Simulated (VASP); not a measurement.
# Ir (Fm-3m) in VASP: single point with PBE+D3(BJ)

Aim: the single point of Ir with PBE+D3(BJ).

Program: VASP 6.6.1. These are calculated values, not measurements. Logs are shortened: lines on timing, memory, paths and dates and some standing lists are left out, and cuts for length are marked.

### Step 1. The cell of the first run

The structure is cubic, space group Fm-3m (No. 225). Conventional cell: a = 3.840 Å, b = 3.840 Å, c = 3.840 Å, α = 90.00°, β = 90.00°, γ = 90.00°. Within 3.6 Å of Ir (site symmetry m-3m) lie 12 Ir at 2.72 Å.

### Step 2. Single point, PBE+D3(BJ)

INCAR reads:

```
PREC = Accurate
ENCUT = 500
EDIFF = 1E-6
ISMEAR = 0
SIGMA = 0.1
LREAL = False
LASPH = True
NELM = 120
ALGO = Normal
ISIF = 2
LWAVE = False
LCHARG = False
GGA = PE
IVDW = 12
NBANDS = 10
GGA_COMPAT = False
```

KPOINTS reads:

```
regular mesh
0
Gamma
  18 18 18
```

POSCAR reads:

```
Ir
1.0
    0.0000000000      1.9201233389      1.9201233389
    1.9201233389      0.0000000000      1.9201233389
    1.9201233389      1.9201233389      0.0000000000
Ir
1
Direct
    0.0000000000      0.0000000000      0.0000000000
```

Potentials or basis: VASP PAW PBE potentials, release 64 (Ir).

Launch:

```
cat potpaw_PBE.64/Ir/POTCAR > POTCAR
mpirun -np 1 vasp_std > vasp.out
```

OUTCAR:

```text
PREC = Accurate
   ENCUT = 500
   EDIFF = 1E-6
   ISMEAR = 0
   LREAL = False
   LASPH = True
   NELM = 120
   ISIF = 2
   GGA = PE
   IVDW = 12
 IVDW          = 12

 ion  position               nearest neighbor table
   1  0.000  0.000  0.000-

  LATTYP: Found a face centered cubic cell.
 ALAT       =     3.8402466778

  Lattice vectors:

 A1 = (   0.0000000000,   1.9201233389,   1.9201233389)
 A2 = (   1.9201233389,   0.0000000000,   1.9201233389)
 A3 = (   1.9201233389,   1.9201233389,   0.0000000000)

Analysis of symmetry for initial positions (statically):
=====================================================================
 Subroutine PRICEL returns:
 Original cell was already a primitive cell.

 Routine SETGRP: Setting up the symmetry group for a
 face centered cubic supercell.

 Subroutine GETGRP returns: Found 48 space group operations
 (whereof 48 operations were pure point group operations)
 out of a pool of 48 trial point group operations.

The static configuration has the point symmetry O_h .

Analysis of symmetry for dynamics (positions and initial velocities):
=====================================================================
 Subroutine PRICEL returns:
 Original cell was already a primitive cell.

 Routine SETGRP: Setting up the symmetry group for a
 face centered cubic supercell.

 Subroutine GETGRP returns: Found 48 space group operations
 (whereof 48 operations were pure point group operations)
 out of a pool of 48 trial point group operations.

The dynamic configuration has the point symmetry O_h .

 Subroutine INISYM returns: Found 48 space group operations
 (whereof 48 operations are pure point group operations),
 and found     1 'primitive' translations

----------------------------------------------------------------------------------------

                                     Primitive cell

  volume of cell :      14.1585

  direct lattice vectors                    reciprocal lattice vectors
     0.000000000  1.920123339  1.920123339    -0.260399939  0.260399939  0.260399939
     1.920123339  0.000000000  1.920123339     0.260399939 -0.260399939  0.260399939
     1.920123339  1.920123339  0.000000000     0.260399939  0.260399939 -0.260399939

  length of vectors
     2.715464467  2.715464467  2.715464467     0.451025924  0.451025924  0.451025924

  position of ions in fractional coordinates (direct lattice)
     0.000000000  0.000000000  0.000000000

  ion indices of the primitive-cell ions
   primitive index   ion index
                 1           1

----------------------------------------------------------------------------------------

 KPOINTS: regular mesh

Automatic generation of k-mesh.
 Grid dimensions read from file:
 generate k-points for:   18   18   18

 Generating k-lattice:

  Cartesian coordinates                     Fractional coordinates (reciprocal lattice)
    -0.014466663  0.014466663  0.014466663     0.055555556  0.000000000  0.000000000
     0.014466663 -0.014466663  0.014466663     0.000000000  0.055555556  0.000000000
     0.014466663  0.014466663 -0.014466663     0.000000000  0.000000000  0.055555556

  Length of vectors
     0.025056996  0.025056996  0.025056996

  Shift w.r.t. Gamma in fractional coordinates (k-lattice)
     0.000000000  0.000000000  0.000000000

 Subroutine IBZKPT returns following result:
 ===========================================

 Found    195 irreducible k-points:

 Following reciprocal coordinates:
            Coordinates               Weight
  0.000000  0.000000  0.000000      1.000000
  0.055556  0.000000  0.000000      8.000000
  0.111111  0.000000  0.000000      8.000000
  0.166667  0.000000  0.000000      8.000000
  0.222222  0.000000  0.000000      8.000000
  0.277778  0.000000  0.000000      8.000000
[... 16 lines left out ...]
 -0.277778  0.055556  0.000000     24.000000
 -0.222222  0.055556  0.000000     24.000000
 [... further k-points ...]
   k-points           NKPTS =    195   k-points in BZ     NKDIM =    195   number of bands    NBANDS=     10
   number of dos      NEDOS =    301   number of ions     NIONS =      1
   total plane-waves  NPLWV =   8000
   dimension x,y,z NGX =    20 NGY =   20 NGZ =   20
   dimension x,y,z NGXF=    40 NGYF=   40 NGZF=   40
   ions per type =               1
   NGX,Y,Z   is equivalent  to a cutoff of  12.24, 12.24, 12.24 a.u.
   NGXF,Y,Z  is equivalent  to a cutoff of  24.49, 24.49, 24.49 a.u.
 SYSTEM =  unknown system
   PREC   = accura    normal or accurate (medium, high low for compatibility)
   ISTART =      0    job   : 0-new  1-cont  2-samecut
   ICHARG =      2    charge: 1-file 2-atom 10-const
   ISPIN  =      1    spin polarized calculation?
   LNONCOLLINEAR =      F non collinear calculations
   LSORBIT =      F    spin-orbit coupling
   LASPH  =      T    aspherical Exc in radial PAW
   ENCUT  =  500.0 eV  36.75 Ry    6.06 a.u.   4.95  4.95  4.95*2*pi/ulx,y,z
   NELM   =    120;   NELMIN=  2; NELMDL= -5     # of ELM steps
   EDIFF  = 0.1E-05   stopping-criterion for ELM
   LREAL  =      F    real-space projection
   EDIFFG = 0.1E-04   stopping-criterion for IOM
   NSW    =      0    number of steps for IOM
   IBRION =     -1    ionic relax: 0-MD 1-quasi-New 2-CG
   NFREE  =      0    steps in history (QN), initial steepest desc. (CG)
   ISIF   =      2    stress and relaxation
   ISYM   =      2    0-nonsym 1-usesym 2-fastsym
   POTIM  = 0.5000    time-step for ionic-motion
   TEBEG  =    0.0;   TEEND  =   0.0 temperature during run
   PSTRESS=    0.0 pullay stress
   NELECT =       9.0000    total number of electrons
   NUPDOWN=      -1.0000    fix difference up-down
   EMIN   =  10.00;   EMAX   =-10.00  energy-range for DOS
   EFERMI =   0.00;   METHOD = LEGACY
   ISMEAR =     0;   SIGMA  =   0.10  broadening in eV -4-tet -1-fermi 0-gaus
   EFERMI_NEDOS =   21; number of points for ismear=-14 and -15
   IALGO  =     38    algorithm
   IMIX   =      4    mixing-type and parameters
     AMIX     =   0.40;   BMIX     =  1.00
     AMIX_MAG =   1.60;   BMIX_MAG =  1.00
  volume/ion in A,a.u.               =      14.16        95.55
  Fermi-wavevector in a.u.,A,eV,Ry     =   1.407613  2.660003 26.958227  1.981374
  Thomas-Fermi vector in A             =   2.529854
   LORBIT       =      0    0 simple, 1 ext, 2 COOP (PROOUT), +10 PAW based schemes
   GGA     = PE    functional components
   LHFCALC =     F    Hartree Fock is set to
   AEXX    =    0.0000 exact exchange contribution
   IVDW    =    12    specifies the selected vdW correction
   LEPSILON=     F    determine dielectric tensor
   LRPA    =     F    only Hartree local field effects (RPA)
 non-spin polarized calculation
 Gauss-broadening in eV      SIGMA  =   0.10
  energy-cutoff  :      500.00
  volume of cell :       14.16
 maximum number of plane-waves:       370
   NGX =  9   NGY =  9   NGZ =  9

 number of electron       9.0000000 magnetization

 Free energy of the ion-electron system (eV)
  ---------------------------------------------------
  ext. energy  EPLUGINS =         0.00000000
  ---------------------------------------------------
  free energy    TOTEN  =        -8.84331139 eV

  energy without entropy =       -8.83819632  energy(sigma->0) =       -8.84075386

 E-fermi :  10.4280     XC(G=0): -13.9834

 val. band max:       10.4234171438   @ k =   0.5000   0.2222   0.1111
 cond. band min:      10.4339453393   @ k =   0.3333   0.1111   0.0556
 fundamental gap:      0.0105281955
 Fermi energy:        10.4279795948

 k-point     1 :       0.0000    0.0000    0.0000
  band No.  band energies     occupation
      1      -0.7185      2.00000
      2       6.5119      2.00000
      3       6.5119      2.00000
      4       6.5119      2.00000
      5       9.1976      2.00000
      6       9.1976      2.00000
      7      24.7191      0.00000
      8      30.3011      0.00000
      9      30.3011      0.00000
     10      30.3011      0.00000

 k-point     2 :       0.0556    0.0000    0.0000
  band No.  band energies     occupation
      1      -0.5810      2.00000
      2       6.4381      2.00000
      3       6.5720      2.00000
      4       6.5720      2.00000
      5       9.1586      2.00000
      6       9.1586      2.00000
      7      24.9575      0.00000
      8      29.5555      0.00000
      9      30.5273      0.00000
     10      30.5273      0.00000

 k-point     3 :       0.1111    0.0000    0.0000
  band No.  band energies     occupation
      1      -0.1827      2.00000
      2       6.2484      2.00000
      3       6.7291      2.00000
      4       6.7291      2.00000
      5       9.0735      2.00000
      6       9.0735      2.00000
      7      25.6120      0.00000
      8      28.0981      0.00000
      9      31.1849      0.00000
     10      31.1849      0.00000

 k-point     4 :       0.1667    0.0000    0.0000
  band No.  band energies     occupation
      1       0.4278      2.00000
      2       6.0337      2.00000
      3       6.9053      2.00000
      4       6.9053      2.00000
      5       9.0411      2.00000
      6       9.0411      2.00000
      7      26.3051      0.00000
      8      26.7268      0.00000
      9      32.2117      0.00000
     10      32.2117      0.00000
[... 222 lines left out ...]
 k-point    22 :      -0.3333    0.0556    0.0000
  band No.  band energies     occupation
      1       2.3509      2.00000
      2       6.6041      2.00000
      3       6.7440      2.00000
      4       7.0296      2.00000
      5      10.0180      2.00000
      6      10.9198      0.00000
      7      21.1154      0.00000
      8      25.7301      0.00000
      9      31.1159      0.00000
     10      33.1877      0.00000

 k-point    23 :      -0.2778    0.0556    0.0000
  band No.  band energies     occupation
      1       2.0668      2.00000
      2       6.1922      2.00000
      3       6.8193      2.00000
      4       6.9263      2.00000
      5       9.3944      2.00000
      6      10.3093      1.90662
      7      22.9261      0.00000
      8      26.7227      0.00000
      9      32.1634      0.00000
     10      34.1873      0.00000

 k-point    24 :      -0.2222    0.0556    0.0000
  band No.  band energies     occupation
      1       1.4950      2.00000
      2       5.8469      2.00000
      3       6.9674      2.00000
      4       7.0593      2.00000
      5       8.9095      2.00000
      6       9.7687      2.00000
      7      24.5577      0.00000
      8      27.3467      0.00000
      9      32.4472      0.00000
     10      33.6760      0.00000

 [... further k-points ...]

------------------------ aborting loop because EDIFF is reached ----------------------------------------

 Edisp (eV)   -0.73449

 E8    (eV) :    -0.3425

  FORCE on cell =-STRESS in cart. coord.  units (eV):
  Direction    XX          YY          ZZ          XY          YZ          ZX
  --------------------------------------------------------------------------------------
  -------------------------------------------------------------------------------------
  Total       0.05842     0.05842     0.05842     0.00000     0.00000     0.00000
  in kB       6.61038     6.61038     6.61038     0.00000     0.00000     0.00000
  external pressure =        6.61 kB  Pullay stress =        0.00 kB

 VOLUME and BASIS-vectors are now :
 -----------------------------------------------------------------------------
  energy-cutoff  :      500.00
  volume of cell :       14.16
      direct lattice vectors                 reciprocal lattice vectors
     0.000000000  1.920123339  1.920123339    -0.260399939  0.260399939  0.260399939
     1.920123339  0.000000000  1.920123339     0.260399939 -0.260399939  0.260399939
     1.920123339  1.920123339  0.000000000     0.260399939  0.260399939 -0.260399939

 POSITION                                       TOTAL-FORCE (eV/Angst)
 -----------------------------------------------------------------------------------
      0.00000      0.00000      0.00000         0.000000     -0.000000      0.000000
 -----------------------------------------------------------------------------------
    total drift:                                0.000000      0.000000      0.000000

  FREE ENERGIE OF THE ION-ELECTRON SYSTEM (eV)
  ---------------------------------------------------
  free  energy   TOTEN  =        -9.5777996291 eV

  energy  without entropy=       -9.5726845609  energy(sigma->0) =       -9.57524210
```

Wall time 12 s (1 thread of Intel Xeon 8481C, shared host); peak memory 0.16 GiB.

Results:

```yaml
Free_energy: -9.5778 eV
Pressure: 0.7 GPa
Band_gap_on_the_k_mesh: zero (an odd number of electrons rules out a gap without spin polarisation)
Dispersion_energy_per_atom: -0.734 eV
```

Caveat: spin-orbit coupling is left out, which moves the levels of the heavy elements.
